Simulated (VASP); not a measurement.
# Zn (Im-3m) in VASP: further runs

Runs on Zn. Level: PBE. Tasks: electric field gradients.

Everything below comes from runs of VASP 6.6.1. Logs are shortened: lines on timing, memory, paths and dates and some standing lists are left out, and cuts for length are marked.

**1. The cell of the first run**

Symmetry: Im-3m, No. 229, cubic system. The conventional cell has a = 3.133 Å, b = 3.133 Å, c = 3.133 Å, α = 90.00°, β = 90.00°, γ = 90.00°. Zn (site symmetry m-3m) has 14 Zn at 2.71 to 3.13 Å within 3.6 Å.

**2. Electric field gradients, PBE**

The input, INCAR:

```
SYSTEM = Zn
ALGO = Normal ; EDIFF = 1E-8
ENCUT = 520 ; GGA = PE
ISIF = 2 ; ISMEAR = -1
LASPH = .True. ; LCHARG = .False.
LEFG = .True. ; LREAL = .False.
LWAVE = .False. ; NBANDS = 12
NELM = 60 ; PREC = Accurate
SIGMA = 0.05
```

The input, KPOINTS:

```
k-points
0
Gamma
  17 17 17
  0 0 0
```

The input, POSCAR:

```
Zn
1.0
   -1.5663937786      1.5663937786      1.5663937786
    1.5663937786     -1.5663937786      1.5663937786
    1.5663937786      1.5663937786     -1.5663937786
Zn
1
Direct
    0.0000000000      0.0000000000      0.0000000000
```

Potentials or basis: VASP PAW PBE potentials, release 64 (Zn).

On the command line:

```sh
> cat potpaw_PBE.64/Zn/POTCAR > POTCAR
> mpirun -np 1 vasp_std > vasp.out
```

OUTCAR:

```text
SYSTEM = Zn
   EDIFF = 1E-8
   ENCUT = 520
   GGA = PE
   ISIF = 2
   ISMEAR = -1
   LASPH = .True.
   LREAL = .False.
   NELM = 60
   PREC = Accurate

 ion  position               nearest neighbor table
   1  0.000  0.000  0.000-

  LATTYP: Found a body centered cubic cell.
 ALAT       =     3.1327875572

  Lattice vectors:

 A1 = (  -1.5663937786,   1.5663937786,   1.5663937786)
 A2 = (   1.5663937786,  -1.5663937786,   1.5663937786)
 A3 = (   1.5663937786,   1.5663937786,  -1.5663937786)

Analysis of symmetry for initial positions (statically):
=====================================================================
 Subroutine PRICEL returns:
 Original cell was already a primitive cell.

 Routine SETGRP: Setting up the symmetry group for a
 body centered cubic supercell.

 Subroutine GETGRP returns: Found 48 space group operations
 (whereof 48 operations were pure point group operations)
 out of a pool of 48 trial point group operations.

The static configuration has the point symmetry O_h .

Analysis of symmetry for dynamics (positions and initial velocities):
=====================================================================
 Subroutine PRICEL returns:
 Original cell was already a primitive cell.

 Routine SETGRP: Setting up the symmetry group for a
 body centered cubic supercell.

 Subroutine GETGRP returns: Found 48 space group operations
 (whereof 48 operations were pure point group operations)
 out of a pool of 48 trial point group operations.

The dynamic configuration has the point symmetry O_h .

 Subroutine INISYM returns: Found 48 space group operations
 (whereof 48 operations are pure point group operations),
 and found     1 'primitive' translations

----------------------------------------------------------------------------------------

                                     Primitive cell

  volume of cell :      15.3731

  direct lattice vectors                    reciprocal lattice vectors
    -1.566393779  1.566393779  1.566393779     0.000000000  0.319204536  0.319204536
     1.566393779 -1.566393779  1.566393779     0.319204536  0.000000000  0.319204536
     1.566393779  1.566393779 -1.566393779     0.319204536  0.319204536  0.000000000

  length of vectors
     2.713073609  2.713073609  2.713073609     0.451423385  0.451423385  0.451423385

  position of ions in fractional coordinates (direct lattice)
     0.000000000  0.000000000  0.000000000

  ion indices of the primitive-cell ions
   primitive index   ion index
                 1           1

----------------------------------------------------------------------------------------

 KPOINTS: k-points

Automatic generation of k-mesh.
 Grid dimensions read from file:
 generate k-points for:   17   17   17

 Generating k-lattice:

  Cartesian coordinates                     Fractional coordinates (reciprocal lattice)
     0.000000000  0.018776737  0.018776737     0.058823529  0.000000000  0.000000000
     0.018776737  0.000000000  0.018776737     0.000000000  0.058823529  0.000000000
     0.018776737  0.018776737  0.000000000     0.000000000  0.000000000  0.058823529

  Length of vectors
     0.026554317  0.026554317  0.026554317

  Shift w.r.t. Gamma in fractional coordinates (k-lattice)
     0.000000000  0.000000000  0.000000000

 Subroutine IBZKPT returns following result:
 ===========================================

 Found    165 irreducible k-points:

 Following reciprocal coordinates:
            Coordinates               Weight
  0.000000  0.000000  0.000000      1.000000
  0.058824  0.000000  0.000000     12.000000
  0.117647  0.000000  0.000000     12.000000
  0.176471  0.000000  0.000000     12.000000
  0.235294  0.000000  0.000000     12.000000
  0.294118  0.000000  0.000000     12.000000
[... 16 lines left out ...]
  0.411765  0.117647  0.000000     48.000000
  0.176471  0.176471  0.000000     24.000000
 [... further k-points ...]
   k-points           NKPTS =    165   k-points in BZ     NKDIM =    165   number of bands    NBANDS=     12
   number of dos      NEDOS =    301   number of ions     NIONS =      1
   total plane-waves  NPLWV =   8000
   dimension x,y,z NGX =    20 NGY =   20 NGZ =   20
   dimension x,y,z NGXF=    40 NGYF=   40 NGZF=   40
   ions per type =               1
   NGX,Y,Z   is equivalent  to a cutoff of  12.26, 12.26, 12.26 a.u.
   NGXF,Y,Z  is equivalent  to a cutoff of  24.51, 24.51, 24.51 a.u.
 SYSTEM =  Zn
   PREC   = accura    normal or accurate (medium, high low for compatibility)
   ISTART =      0    job   : 0-new  1-cont  2-samecut
   ICHARG =      2    charge: 1-file 2-atom 10-const
   ISPIN  =      1    spin polarized calculation?
   LNONCOLLINEAR =      F non collinear calculations
   LSORBIT =      F    spin-orbit coupling
   LASPH  =      T    aspherical Exc in radial PAW
   ENCUT  =  520.0 eV  38.22 Ry    6.18 a.u.   5.04  5.04  5.04*2*pi/ulx,y,z
   NELM   =     60;   NELMIN=  2; NELMDL= -5     # of ELM steps
   EDIFF  = 0.1E-07   stopping-criterion for ELM
   LREAL  =      F    real-space projection
   EDIFFG = 0.1E-06   stopping-criterion for IOM
   NSW    =      0    number of steps for IOM
   IBRION =     -1    ionic relax: 0-MD 1-quasi-New 2-CG
   NFREE  =      0    steps in history (QN), initial steepest desc. (CG)
   ISIF   =      2    stress and relaxation
   ISYM   =      2    0-nonsym 1-usesym 2-fastsym
   POTIM  = 0.5000    time-step for ionic-motion
   TEBEG  =    0.0;   TEEND  =   0.0 temperature during run
   PSTRESS=    0.0 pullay stress
   NELECT =      12.0000    total number of electrons
   NUPDOWN=      -1.0000    fix difference up-down
   EMIN   =  10.00;   EMAX   =-10.00  energy-range for DOS
   EFERMI =   0.00;   METHOD = LEGACY
   ISMEAR =    -1;   SIGMA  =   0.05  broadening in eV -4-tet -1-fermi 0-gaus
   EFERMI_NEDOS =   21; number of points for ismear=-14 and -15
   IALGO  =     38    algorithm
   IMIX   =      4    mixing-type and parameters
     AMIX     =   0.40;   BMIX     =  1.00
     AMIX_MAG =   1.60;   BMIX_MAG =  1.00
  volume/ion in A,a.u.               =      15.37       103.74
  Fermi-wavevector in a.u.,A,eV,Ry     =   1.507351  2.848480 30.913880  2.272106
  Thomas-Fermi vector in A             =   2.617948
   LORBIT       =      0    0 simple, 1 ext, 2 COOP (PROOUT), +10 PAW based schemes
   GGA     = PE    functional components
   LHFCALC =     F    Hartree Fock is set to
   AEXX    =    0.0000 exact exchange contribution
   IVDW    =     0    specifies the selected vdW correction
   LEPSILON=     F    determine dielectric tensor
   LRPA    =     F    only Hartree local field effects (RPA)
 non-spin polarized calculation
  energy-cutoff  :      520.00
  volume of cell :       15.37
 maximum number of plane-waves:       425
   NGX =  9   NGY =  9   NGZ =  9

 number of electron      12.0000024 magnetization

 Free energy of the ion-electron system (eV)
  ---------------------------------------------------
  ext. energy  EPLUGINS =         0.00000000
  ---------------------------------------------------
  free energy    TOTEN  =        -1.02574708 eV

  energy without entropy =       -1.02329726  energy(sigma->0) =       -1.02452217

 E-fermi :   3.1235     XC(G=0): -11.5100

 val. band max:        3.1088073465   @ k =  -0.4118  -0.4706   0.0588
 cond. band min:       3.2152181412   @ k =   0.3529   0.2941   0.0000
 fundamental gap:      0.1064107947
 Fermi energy:         3.1235452455

 k-point     1 :       0.0000    0.0000    0.0000
  band No.  band energies     occupation
      1      -7.2532      2.00000
      2      -4.6450      2.00000
      3      -4.6450      2.00000
      4      -4.6450      2.00000
      5      -4.1441      2.00000
      6      -4.1441      2.00000
      7      22.1701      0.00000
      8      22.1701      0.00000
      9      22.1701      0.00000
     10      23.8805      0.00000
     11      23.8805      0.00000
     12      23.8805      0.00000

 k-point     2 :       0.0588    0.0000    0.0000
  band No.  band energies     occupation
      1      -7.1436      2.00000
      2      -4.6553      2.00000
      3      -4.6426      2.00000
      4      -4.6192      2.00000
      5      -4.1540      2.00000
      6      -4.1435      2.00000
      7      20.5830      0.00000
      8      21.3369      0.00000
      9      21.6781      0.00000
     10      22.8673      0.00000
     11      23.0324      0.00000
     12      23.6337      0.00000
[... 316 lines left out ...]
 k-point    24 :       0.1765    0.1765    0.0000
  band No.  band energies     occupation
      1      -5.1329      2.00000
      2      -4.7405      2.00000
      3      -4.6358      2.00000
      4      -4.2445      2.00000
      5      -4.1093      2.00000
      6      -3.4212      2.00000
      7      10.9739      0.00000
      8      11.3738      0.00000
      9      16.2124      0.00000
     10      22.0615      0.00000
     11      22.7605      0.00000
     12      26.6017      0.00000

 [... further k-points ...]
[... 5 lines left out ...]
  --------------------------------------------------------------------------------------
  -------------------------------------------------------------------------------------
  Total        0.0252882      0.0252882      0.0252882      0.0000000     -0.0000000      0.0000000
  in kB        2.6355174      2.6355174      2.6355174      0.0000000     -0.0000000      0.0000000
  external PRESSURE =       2.6355174 kB  Pullay stress =       0.0000000 kB

 VOLUME and BASIS-vectors are now :
 -----------------------------------------------------------------------------
  energy-cutoff  :      520.00
  volume of cell :       15.37
      direct lattice vectors                 reciprocal lattice vectors
    -1.566393779  1.566393779  1.566393779     0.000000000  0.319204536  0.319204536
     1.566393779 -1.566393779  1.566393779     0.319204536  0.000000000  0.319204536
     1.566393779  1.566393779 -1.566393779     0.319204536  0.319204536  0.000000000

 POSITION                                       TOTAL-FORCE (eV/Angst)
 -----------------------------------------------------------------------------------
      0.00000      0.00000      0.00000        -0.000000      0.000000     -0.000000
 -----------------------------------------------------------------------------------
    total drift:                                0.000000     -0.000000      0.000000

  FREE ENERGIE OF THE ION-ELECTRON SYSTEM (eV)
  ---------------------------------------------------
  free  energy   TOTEN  =        -1.0257470801 eV

  energy  without entropy=       -1.0232972592  energy(sigma->0) =       -1.02452217

 Electric field gradients (V/A^2)
---------------------------------------------------------------------
 ion       V_xx      V_yy      V_zz      V_xy      V_xz      V_yz
---------------------------------------------------------------------
   1      -0.000    -0.000    -0.000    -0.005    -0.005    -0.005
---------------------------------------------------------------------

 Electric field gradients after diagonalization (V/A^2)
 (convention: |V_zz| > |V_xx| > |V_yy|)
----------------------------------------------------------------------
 ion       V_xx      V_yy      V_zz     asymmetry (V_yy - V_xx)/ V_zz
----------------------------------------------------------------------
   1       0.005     0.005    -0.011       0.000
----------------------------------------------------------------------

           NMR quadrupolar parameters

 Cq : quadrupolar parameter    Cq=e*Q*V_zz/h
 eta: asymmetry parameters     (V_yy - V_xx)/ V_zz
 Q  : nuclear electric quadrupole moment in mb (millibarn)
----------------------------------------------------------------------
 ion       Cq(MHz)       eta       Q (mb)
----------------------------------------------------------------------
   1      -0.000       0.000       1.000
----------------------------------------------------------------------
```

It took 32 s on 1 thread of Intel Xeon Platinum 8259CL at 2.50GHz (Skylake/Cascade Lake), shared host; peak memory 0.14 GiB.

What came out:

| Property | Result |
| --- | --- |
| Free energy | -1.0257 eV |
| Pressure | 0.3 GPa |
| Band gap on the k mesh | zero (band 6 reaches 6.72 eV, above the bottom of band 7 at 2.19 eV) |

Caveat: without QUAD_EFG the Cq values of the log hold for a quadrupole moment of 1 mb, not for the nuclei.

**3. Electric field gradients, PBE (volume scaled by 1.03)**

The input, INCAR:

```
SYSTEM = Zn
ALGO = Normal
EDIFF = 1E-8
ENCUT = 520
GGA = PE
ISIF = 2
ISMEAR = -1
LASPH = .True.
LCHARG = .False.
LEFG = .True.
LREAL = .False.
LWAVE = .False.
NBANDS = 12
NELM = 100
PREC = Accurate
SIGMA = 0.05
```

KPOINTS is that of step 2.

The input, POSCAR:

```
Zn
1.0
   -1.5819036366      1.5819036366      1.5819036366
    1.5819036366     -1.5819036366      1.5819036366
    1.5819036366      1.5819036366     -1.5819036366
Zn
1
Direct
    0.0000000000      0.0000000000      0.0000000000
```

Potentials or basis: VASP PAW PBE potentials, release 64 (Zn).

On the command line:

```sh
> cat potpaw_PBE.64/Zn/POTCAR > POTCAR
> mpirun -np 1 vasp_std > vasp.out
```

OUTCAR:

```text
SYSTEM = Zn
   EDIFF = 1E-8
   ENCUT = 520
   GGA = PE
   ISIF = 2
   ISMEAR = -1
   LASPH = .True.
   LREAL = .False.
   NELM = 100
   PREC = Accurate

 ion  position               nearest neighbor table
   1  0.000  0.000  0.000-

  LATTYP: Found a body centered cubic cell.
 ALAT       =     3.1638072732

  Lattice vectors:

 A1 = (  -1.5819036366,   1.5819036366,   1.5819036366)
 A2 = (   1.5819036366,  -1.5819036366,   1.5819036366)
 A3 = (   1.5819036366,   1.5819036366,  -1.5819036366)

Analysis of symmetry for initial positions (statically):
=====================================================================
 Subroutine PRICEL returns:
 Original cell was already a primitive cell.

 Routine SETGRP: Setting up the symmetry group for a
 body centered cubic supercell.

 Subroutine GETGRP returns: Found 48 space group operations
 (whereof 48 operations were pure point group operations)
 out of a pool of 48 trial point group operations.

The static configuration has the point symmetry O_h .

Analysis of symmetry for dynamics (positions and initial velocities):
=====================================================================
 Subroutine PRICEL returns:
 Original cell was already a primitive cell.

 Routine SETGRP: Setting up the symmetry group for a
 body centered cubic supercell.

 Subroutine GETGRP returns: Found 48 space group operations
 (whereof 48 operations were pure point group operations)
 out of a pool of 48 trial point group operations.

The dynamic configuration has the point symmetry O_h .

 Subroutine INISYM returns: Found 48 space group operations
 (whereof 48 operations are pure point group operations),
 and found     1 'primitive' translations

[... 153 lines left out ...]
      6      -4.2985      2.00000
      7      21.4777      0.00000
      8      21.4777      0.00000
      9      21.4778      0.00000
     10      23.4136      0.00000
     11      23.4136      0.00000
     12      23.4136      0.00000
[... 331 lines left out ...]
 k-point    24 :       0.1765    0.1765    0.0000
  band No.  band energies     occupation
      1      -5.2039      2.00000
      2      -4.8607      2.00000
      3      -4.7488      2.00000
      4      -4.3935      2.00000
      5      -4.2660      2.00000
      6      -3.5458      2.00000
      7      10.5713      0.00000
      8      11.0327      0.00000
      9      15.7521      0.00000
     10      21.5491      0.00000
     11      22.1488      0.00000
     12      25.9673      0.00000

 [... further k-points ...]
[... 5 lines left out ...]
  --------------------------------------------------------------------------------------
  -------------------------------------------------------------------------------------
  Total       -0.1531966     -0.1531966     -0.1531966     -0.0000000     -0.0000000     -0.0000000
  in kB      -15.5009984    -15.5009984    -15.5009984     -0.0000000     -0.0000000     -0.0000000
  external PRESSURE =     -15.5009984 kB  Pullay stress =       0.0000000 kB

 VOLUME and BASIS-vectors are now :
 -----------------------------------------------------------------------------
  energy-cutoff  :      520.00
  volume of cell :       15.83
      direct lattice vectors                 reciprocal lattice vectors
    -1.581903637  1.581903637  1.581903637     0.000000000  0.316074879  0.316074879
     1.581903637 -1.581903637  1.581903637     0.316074879  0.000000000  0.316074879
     1.581903637  1.581903637 -1.581903637     0.316074879  0.316074879  0.000000000

 POSITION                                       TOTAL-FORCE (eV/Angst)
 -----------------------------------------------------------------------------------
      0.00000      0.00000      0.00000        -0.000000      0.000000      0.000000
 -----------------------------------------------------------------------------------
    total drift:                                0.000000     -0.000000      0.000000

  FREE ENERGIE OF THE ION-ELECTRON SYSTEM (eV)
  ---------------------------------------------------
  free  energy   TOTEN  =        -1.0238043972 eV

  energy  without entropy=       -1.0214342454  energy(sigma->0) =       -1.02261932

 Electric field gradients (V/A^2)
---------------------------------------------------------------------
 ion       V_xx      V_yy      V_zz      V_xy      V_xz      V_yz
---------------------------------------------------------------------
   1       0.000    -0.000    -0.000    -0.002    -0.002    -0.002
---------------------------------------------------------------------

 Electric field gradients after diagonalization (V/A^2)
 (convention: |V_zz| > |V_xx| > |V_yy|)
----------------------------------------------------------------------
 ion       V_xx      V_yy      V_zz     asymmetry (V_yy - V_xx)/ V_zz
----------------------------------------------------------------------
   1       0.002     0.002    -0.004       0.000
----------------------------------------------------------------------

           NMR quadrupolar parameters

 Cq : quadrupolar parameter    Cq=e*Q*V_zz/h
 eta: asymmetry parameters     (V_yy - V_xx)/ V_zz
 Q  : nuclear electric quadrupole moment in mb (millibarn)
----------------------------------------------------------------------
 ion       Cq(MHz)       eta       Q (mb)
----------------------------------------------------------------------
   1      -0.000       0.000       1.000
----------------------------------------------------------------------
```

Wall time 26 s (1 thread of Intel Xeon Platinum 8259CL at 2.50GHz (Skylake/Cascade Lake), shared host); peak memory 0.14 GiB.

Results:

* Free energy: -1.0238 eV
* Pressure: -1.6 GPa
* Band gap on the k mesh: zero (band 6 reaches 6.43 eV, above the bottom of band 7 at 1.93 eV)

Levels at points of the mesh, in eV from the Fermi level:
| k point | band 4 | band 5 | band 6 | band 7 | band 8 | band 9 |
| --- | --- | --- | --- | --- | --- | --- |
| (0.00, 0.00, 0.00) | -7.66 | -7.19 | -7.19 | 18.59 | 18.59 | 18.59 |

Caveat: without QUAD_EFG the Cq values of the log hold for a quadrupole moment of 1 mb, not for the nuclei.
